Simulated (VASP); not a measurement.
# SnO in VASP: single point with PBE+D3(BJ)

Aim: the single point of SnO with PBE+D3(BJ).

Program: VASP 6.6.1. These are calculated values, not measurements. Logs are shortened: lines on timing, memory, paths and dates and some standing lists are left out, and cuts for length are marked.

**1. The cell of the first run**

The cell holds a slab with vacuum, 8 atoms: a = 3.820 Å, b = 3.820 Å, c = 22.226 Å, α = 90.00°, β = 90.00°, γ = 90.00°.

**2. Single point, PBE+D3(BJ) (layers slid over each other)**

File INCAR:

```
SYSTEM = SnO
PREC = Accurate ; ENCUT = 1000
EDIFF = 1E-6 ; ISMEAR = 0
SIGMA = 0.05 ; LREAL = .FALSE.
LASPH = .TRUE. ; NELM = 120
ALGO = Normal ; ISIF = 2
LWAVE = .FALSE. ; LCHARG = .TRUE.
LDIPOL = .TRUE. ; IDIPOL = 3
DIPOL = 0.5 0.5 0.399 ; GGA = PE
IVDW = 12 ; LELF = .TRUE.
LVHAR = .TRUE. ; LVACPOTAV = .TRUE.
NBANDS = 50 ; GGA_COMPAT = .FALSE.
NELMDL = -8
```

File KPOINTS:

```
Automatic mesh
0
G
  7 7 1
  0 0 0
```

File POSCAR:

```
SnO
1.0
    3.8201630918      0.0000000000      0.0000000000
    0.0000000000      3.8201630918      0.0000000000
    0.0000000000      0.0000000000     22.2260821141
Sn O
4 4
Direct
    0.7500000000      0.2500000000      0.2024648328
    0.2500000000      0.7500000000      0.3087832134
    0.2500000000      1.1250000000      0.4887519537
   -0.2500000000      1.6250000000      0.5950703343
    0.2500000000      0.2500000000      0.2556240231
    0.7500000000      0.7500000000      0.2556240231
   -0.2500000000      1.1250000000      0.5419111440
    0.2500000000      1.6250000000      0.5419111440
```

Potentials or basis: VASP PAW PBE potentials, release 64 (Sn_d, O_h).

The run is started by

```console
$ cat potpaw_PBE.64/Sn_d/POTCAR potpaw_PBE.64/O_h/POTCAR > POTCAR
$ mpirun -np 1 vasp_std > vasp.out
```

OUTCAR:

```text
SYSTEM = SnO
   PREC = Accurate
   ENCUT = 1000
   EDIFF = 1E-6
   ISMEAR = 0
   LREAL = .FALSE.
   LASPH = .TRUE.
   NELM = 120
   ISIF = 2
   GGA = PE
   IVDW = 12
   NELMDL = -8
 IVDW          = 12

 ion  position               nearest neighbor table
   1  0.750  0.250  0.202-   5 2.25   6 2.25   6 2.25   5 2.25   2 3.59   2 3.59   2 3.59   2 3.59

   2  0.250  0.750  0.309-   5 2.25   6 2.25   5 2.25   6 2.25   1 3.59   1 3.59   1 3.59   1 3.59

   3  0.250  0.125  0.489-   7 2.25   8 2.25   8 2.25   7 2.25   4 3.59   4 3.59   4 3.59   4 3.59

   4  0.750  0.625  0.595-   7 2.25   8 2.25   7 2.25   8 2.25   3 3.59   3 3.59   3 3.59   3 3.59

   5  0.250  0.250  0.256-   1 2.25   2 2.25   2 2.25   1 2.25
   6  0.750  0.750  0.256-   1 2.25   2 2.25   1 2.25   2 2.25
   7  0.750  0.125  0.542-   3 2.25   3 2.25   4 2.25   4 2.25
   8  0.250  0.625  0.542-   3 2.25   3 2.25   4 2.25   4 2.25

  LATTYP: Found a simple tetragonal cell.
 ALAT       =     3.8201630918
 C/A-ratio  =     5.8180977042

  Lattice vectors:

 A1 = (   3.8201630918,   0.0000000000,   0.0000000000)
 A2 = (   0.0000000000,   3.8201630918,   0.0000000000)
 A3 = (   0.0000000000,   0.0000000000,  22.2260821141)

Analysis of symmetry for initial positions (statically):
=====================================================================
 Subroutine PRICEL returns:
 Original cell was already a primitive cell.

 Routine SETGRP: Setting up the symmetry group for a
 simple tetragonal supercell.

 Subroutine GETGRP returns: Found  4 space group operations
 (whereof  1 operations were pure point group operations)
 out of a pool of 16 trial point group operations.

The static configuration has the point symmetry C_1 .
 The point group associated with its full space group is C_2h.

Analysis of symmetry for dynamics (positions and initial velocities):
=====================================================================
 Subroutine PRICEL returns:
 Original cell was already a primitive cell.

 Routine SETGRP: Setting up the symmetry group for a
 simple tetragonal supercell.

 Subroutine GETGRP returns: Found  4 space group operations
 (whereof  1 operations were pure point group operations)
 out of a pool of 16 trial point group operations.

The dynamic configuration has the point symmetry C_1 .
 The point group associated with its full space group is C_2h.

 Subroutine INISYM returns: Found  4 space group operations
 (whereof  1 operations are pure point group operations),
 and found     1 'primitive' translations

----------------------------------------------------------------------------------------

                                     Primitive cell

  volume of cell :     324.3596

  direct lattice vectors                    reciprocal lattice vectors
     3.820163092  0.000000000  0.000000000     0.261768929  0.000000000  0.000000000
     0.000000000  3.820163092  0.000000000     0.000000000  0.261768929  0.000000000
     0.000000000  0.000000000 22.226082114     0.000000000  0.000000000  0.044992185

  length of vectors
     3.820163092  3.820163092 22.226082114     0.261768929  0.261768929  0.044992185

  position of ions in fractional coordinates (direct lattice)
     0.750000000  0.250000000  0.202464833
     0.250000000  0.750000000  0.308783213
     0.250000000  0.125000000  0.488751954
     0.750000000  0.625000000  0.595070334
     0.250000000  0.250000000  0.255624023
     0.750000000  0.750000000  0.255624023
     0.750000000  0.125000000  0.541911144
     0.250000000  0.625000000  0.541911144

  ion indices of the primitive-cell ions
   primitive index   ion index
                 1           1
                 2           2
                 3           3
                 4           4
                 5           5
                 6           6
                 7           7
                 8           8

----------------------------------------------------------------------------------------

 KPOINTS: Automatic mesh

Automatic generation of k-mesh.
 Grid dimensions read from file:
 generate k-points for:    7    7    1

 Generating k-lattice:

  Cartesian coordinates                     Fractional coordinates (reciprocal lattice)
     0.037395561  0.000000000  0.000000000     0.142857143  0.000000000  0.000000000
     0.000000000  0.037395561  0.000000000     0.000000000  0.142857143  0.000000000
     0.000000000  0.000000000  0.044992185     0.000000000  0.000000000  1.000000000

  Length of vectors
     0.037395561  0.037395561  0.044992185

  Shift w.r.t. Gamma in fractional coordinates (k-lattice)
     0.000000000  0.000000000  0.000000000

 Subroutine IBZKPT returns following result:
 ===========================================

 Found     16 irreducible k-points:

 Following reciprocal coordinates:
            Coordinates               Weight
  0.000000  0.000000  0.000000      1.000000
  0.142857  0.000000  0.000000      2.000000
  0.000000  0.142857  0.000000      2.000000
  0.285714  0.000000  0.000000      2.000000
  0.000000  0.285714  0.000000      2.000000
  0.428571  0.000000  0.000000      2.000000
[... 8 lines left out ...]
 -0.285714  0.428571  0.000000      4.000000
  0.428571  0.428571  0.000000      4.000000
   k-points           NKPTS =     16   k-points in BZ     NKDIM =     16   number of bands    NBANDS=     50
   number of dos      NEDOS =    301   number of ions     NIONS =      8
   total plane-waves  NPLWV = 384000
   dimension x,y,z NGX =    40 NGY =   40 NGZ =  240
   dimension x,y,z NGXF=    80 NGYF=   80 NGZF=  480
   ions per type =               4   4
   NGX,Y,Z   is equivalent  to a cutoff of  17.41, 17.41, 17.95 a.u.
   NGXF,Y,Z  is equivalent  to a cutoff of  34.81, 34.81, 35.90 a.u.
 SYSTEM =  SnO
   PREC   = accura    normal or accurate (medium, high low for compatibility)
   ISTART =      0    job   : 0-new  1-cont  2-samecut
   ICHARG =      2    charge: 1-file 2-atom 10-const
   ISPIN  =      1    spin polarized calculation?
   LNONCOLLINEAR =      F non collinear calculations
   LSORBIT =      F    spin-orbit coupling
   LASPH  =      T    aspherical Exc in radial PAW
   ENCUT  = 1000.0 eV  73.50 Ry    8.57 a.u.   9.85  9.85 57.31*2*pi/ulx,y,z
   NELM   =    120;   NELMIN=  2; NELMDL= -8     # of ELM steps
   EDIFF  = 0.1E-05   stopping-criterion for ELM
   LREAL  =      F    real-space projection
   EDIFFG = 0.1E-04   stopping-criterion for IOM
   NSW    =      0    number of steps for IOM
   IBRION =     -1    ionic relax: 0-MD 1-quasi-New 2-CG
   NFREE  =      0    steps in history (QN), initial steepest desc. (CG)
   ISIF   =      2    stress and relaxation
   ISYM   =      2    0-nonsym 1-usesym 2-fastsym
   POTIM  = 0.5000    time-step for ionic-motion
   TEBEG  =    0.0;   TEEND  =   0.0 temperature during run
   PSTRESS=    0.0 pullay stress
   NELECT =      80.0000    total number of electrons
   NUPDOWN=      -1.0000    fix difference up-down
   EMIN   =  10.00;   EMAX   =-10.00  energy-range for DOS
   EFERMI =   0.00;   METHOD = LEGACY
   ISMEAR =     0;   SIGMA  =   0.05  broadening in eV -4-tet -1-fermi 0-gaus
   EFERMI_NEDOS =   21; number of points for ismear=-14 and -15
   IALGO  =     38    algorithm
   IMIX   =      4    mixing-type and parameters
     AMIX     =   0.40;   BMIX     =  1.00
     AMIX_MAG =   1.60;   BMIX_MAG =  1.00
  volume/ion in A,a.u.               =      40.54       273.61
  Fermi-wavevector in a.u.,A,eV,Ry     =   1.026666  1.940118 14.341131  1.054043
  Thomas-Fermi vector in A             =   2.160571
   LORBIT       =      0    0 simple, 1 ext, 2 COOP (PROOUT), +10 PAW based schemes
   GGA     = PE    functional components
   LHFCALC =     F    Hartree Fock is set to
   AEXX    =    0.0000 exact exchange contribution
   IVDW    =    12    specifies the selected vdW correction
   LEPSILON=     F    determine dielectric tensor
   LRPA    =     F    only Hartree local field effects (RPA)
 non-spin polarized calculation
 Gauss-broadening in eV      SIGMA  =   0.05
  energy-cutoff  :     1000.00
  volume of cell :      324.36
 maximum number of plane-waves:     23352
   NGX = 19   NGY = 19   NGZ =115

 dipolmoment           0.000000      0.000000      0.000019 electrons x Angstroem

 number of electron      79.9999988 magnetization

 dipolmoment           0.000000      0.000000     -0.000001 electrons x Angstroem

 Free energy of the ion-electron system (eV)
  ---------------------------------------------------
  ext. energy  EPLUGINS =         0.00000000
  ---------------------------------------------------
  free energy    TOTEN  =       -45.18595722 eV

  energy without entropy =      -45.18595722  energy(sigma->0) =      -45.18595722

 E-fermi :   0.2489     XC(G=0):  -5.2946

 val. band max:       -0.0492383305   @ k =   0.1429   0.0000   0.0000
 cond. band min:       2.2594128248   @ k =   0.4286   0.0000   0.0000
 fundamental gap:      2.3086511553
 Fermi energy:         0.2488736351

 k-point     1 :       0.0000    0.0000    0.0000
  band No.  band energies     occupation
      1     -20.9558      2.00000
      2     -20.9558      2.00000
      3     -20.5954      2.00000
      4     -20.5954      2.00000
      5     -20.5584      2.00000
      6     -20.5579      2.00000
[... 42 lines left out ...]
     49       5.3243      0.00000
     50       5.3488      0.00000

 k-point     2 :       0.1429    0.0000    0.0000
  band No.  band energies     occupation
      1     -20.9469      2.00000
      2     -20.9468      2.00000
      3     -20.5960      2.00000
      4     -20.5960      2.00000
      5     -20.5597      2.00000
      6     -20.5588      2.00000
[... 42 lines left out ...]
     49       5.4937      0.00000
     50       5.6566      0.00000

 k-point     3 :       0.0000    0.1429    0.0000
  band No.  band energies     occupation
      1     -20.9469      2.00000
      2     -20.9468      2.00000
      3     -20.5962      2.00000
      4     -20.5960      2.00000
      5     -20.5601      2.00000
      6     -20.5595      2.00000
[... 42 lines left out ...]
     49       5.5234      0.00000
     50       5.5517      0.00000

 k-point     4 :       0.2857    0.0000    0.0000
  band No.  band energies     occupation
      1     -20.9219      2.00000
      2     -20.9218      2.00000
      3     -20.6927      2.00000
      4     -20.6923      2.00000
      5     -20.5638      2.00000
      6     -20.5632      2.00000
[... 575 lines left out ...]
 k-point    15 :      -0.2857    0.4286    0.0000
  band No.  band energies     occupation
      1     -20.8909      2.00000
      2     -20.8907      2.00000
      3     -20.8488      2.00000
      4     -20.8487      2.00000
      5     -20.5606      2.00000
      6     -20.5604      2.00000
[... 42 lines left out ...]
     49       5.9504      0.00000
     50       6.2401      0.00000

 k-point    16 :       0.4286    0.4286    0.0000
  band No.  band energies     occupation
      1     -20.8967      2.00000
      2     -20.8965      2.00000
      3     -20.8828      2.00000
      4     -20.8826      2.00000
      5     -20.5625      2.00000
      6     -20.5624      2.00000
[... 42 lines left out ...]
     49       6.3533      0.00000
     50       6.4501      0.00000

------------------------ aborting loop because EDIFF is reached ----------------------------------------

 Edisp (eV)   -1.25506

 E8    (eV) :    -0.5550

  FORCE on cell =-STRESS in cart. coord.  units (eV):
  Direction    XX          YY          ZZ          XY          YZ          ZX
  --------------------------------------------------------------------------------------
  -------------------------------------------------------------------------------------
  Total       0.27719     0.39145     0.16754     0.00000     0.27432     0.00000
  in kB       1.36916     1.93359     0.82757     0.00000     1.35502     0.00000
  external pressure =        1.38 kB  Pullay stress =        0.00 kB

 VOLUME and BASIS-vectors are now :
 -----------------------------------------------------------------------------
  energy-cutoff  :     1000.00
  volume of cell :      324.36
      direct lattice vectors                 reciprocal lattice vectors
     3.820163092  0.000000000  0.000000000     0.261768929  0.000000000  0.000000000
     0.000000000  3.820163092  0.000000000     0.000000000  0.261768929  0.000000000
     0.000000000  0.000000000 22.226082114     0.000000000  0.000000000  0.044992185

 POSITION                                       TOTAL-FORCE (eV/Angst)
 -----------------------------------------------------------------------------------
      2.86512      0.95504      4.50000         0.000000     -0.005199     -0.071521
      0.95504      2.86512      6.86304         0.000000     -0.032460      0.088873
      0.95504      0.47752     10.86304         0.000000      0.032460     -0.088873
      2.86512      2.38760     13.22608         0.000000      0.005199      0.071521
      0.95504      0.95504      5.68152         0.000000     -0.025884      0.005445
      2.86512      2.86512      5.68152         0.000000      0.010319      0.007096
      2.86512      0.47752     12.04456         0.000000     -0.010319     -0.007096
      0.95504      2.38760     12.04456         0.000000      0.025884     -0.005445
 -----------------------------------------------------------------------------------
    total drift:                                0.000000     -0.000000     -0.000075

  FREE ENERGIE OF THE ION-ELECTRON SYSTEM (eV)
  ---------------------------------------------------
  free  energy   TOTEN  =       -46.4410206478 eV

  energy  without entropy=      -46.4410206478  energy(sigma->0) =      -46.44102065

 vacuum level on the upper side and lower side of the slab         5.027         5.027
```

It took 23 min on 1 thread of Intel Xeon Platinum 8559C (Emerald Rapids), shared host; peak memory 1 GiB.

What came out:

```
Free energy                : -46.4410 eV
Largest force              : 0.095 eV/Å
Band gap on the k mesh     : 2.31 eV (least direct gap 2.52 eV)
Dispersion energy per atom : -0.157 eV
```

Forces in eV/Å, atoms in the order of the input:
```
Sn   0.000 -0.005 -0.072
Sn   0.000 -0.032  0.089
Sn   0.000  0.032 -0.089
Sn   0.000  0.005  0.072
O    0.000 -0.026  0.005
O    0.000  0.010  0.007
O    0.000 -0.010 -0.007
O    0.000  0.026 -0.005
```

Caveat: the cell differs from its parent crystal (layers slid over each other); spin-orbit coupling is left out, which moves the levels of the heavy elements.
